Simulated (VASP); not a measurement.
HfMoC2: single point with PBE

Crystal: HfMoC2.

```xyz
4
Lattice="3.1914 0.0000 0.0000 0.0000 3.1914 0.0000 0.0000 0.0000 4.4852" Properties=species:S:1:pos:R:3 pbc="T T T"
Hf    0.0000    0.0000    0.0000
Mo    1.5957    1.5957    2.2426
C     1.5957    1.5957    0.0000
C     0.0000    0.0000    2.2426
```

```
Program                : VASP 6.6.1
Task                   : single point
Functional             : PBE
Potentials or basis    : VASP PAW PBE potentials, release 64 (Hf_pv, Mo_sv, C)
Cutoff                 : 600 eV
k mesh                 : 5 × 5 × 4
Occupations            : fermi-dirac, width 0.05 eV
Spin                   : no spin polarisation
Dipole correction      : no
Further INCAR settings : ALGO = Normal; EDIFF = 1e-06; NBANDS = 24
```

```yaml
Pressure: -1.2 GPa
Band_gap_on_the_k_mesh: zero (bands 16 and 17 overlap by 2.21 eV)
```

Stress tensor (GPa, compression positive):
```
-3.38  0.00  0.00
 0.00 -3.38  0.00
 0.00  0.00  3.25
```

Levels at points of the mesh, in eV from the Fermi level:
```
           k point  band 12  band 13  band 14  band 15  band 16  band 17  band 18  band 19  band 20  band 21
(0.00, 0.00, 0.00)    -1.44    -1.44    -1.33    -1.33    -0.53    -0.41     0.00     0.08     0.08     0.36
(0.00, 0.00, 0.50)    -3.62    -2.23    -2.23    -1.87    -1.87    -1.41    -0.43     2.07     2.07     3.88
```

Wall time 23 s on 1 thread of Intel Xeon 8481C, with other jobs on the host, peak memory 0.19 GiB.

Caveat: the k points lie up to 0.39 Å⁻¹ apart, too coarse for converged energies and pressures of a metal; spin-orbit coupling is left out, which moves the levels of the heavy elements.
